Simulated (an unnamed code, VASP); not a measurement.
# F: VASP beside the unnamed code

```
F
1.0
     1.62631   -3.21839    0.00000
     1.62631    3.21839    0.00000
     0.00000    0.00000    3.32352
F
2
Direct
  0.25000 0.75000 0.42742
  0.75000 0.25000 0.57258
```

Alike in both runs: functional PBE; dispersion D3(BJ); k mesh 20 × 20 × 16; occupations gaussian, width 0.1 eV; no spin polarisation.

The unnamed code relaxed the structure, and its values are those at the end. VASP's run is a single point on that final structure, the one shown.

|  | VASP | unnamed code |
| --- | --- | --- |
| version | VASP 6.6.1 | unnamed code |
| potentials or method | VASP PAW PBE potentials, release 64 (F) | scalar-relativistic, plane waves, PAW |
| plane-wave cutoff (eV) | 520 | 420 |
| valence electrons in the cell | 14 | 14 |

```tsv
	VASP	unnamed code	unnamed code less VASP
gap on the k mesh at the Fermi level (eV)	none	none	-
pressure (GPa)	-0.4	0.0	+0.38
rms of the force components (eV/Å)	0.006	0.000	-0.0064
```

A gap of «none» marks a metal or a gap that the smearing closes.

Time and hardware:

|  | VASP | unnamed code |
| --- | --- | --- |
| wall time | not given | 44 s |
| run on | 1 core | 1 thread |
| processor | virtual AMD Turin | Arm Neoverse V1 |
| launch command | `mpirun -np 1 vasp_std > vasp.out` | `dft run input.yaml --threads 1 --pin off --max-ram 2560MiB --backend cpu --events-out ev --progress --plain --runs-dir out` |

Each run was timed once on a shared host, so it is rough. The unnamed code's time covers its whole relaxation, of 2 steps. The unnamed code was a development build. These times show the scale of the cost.
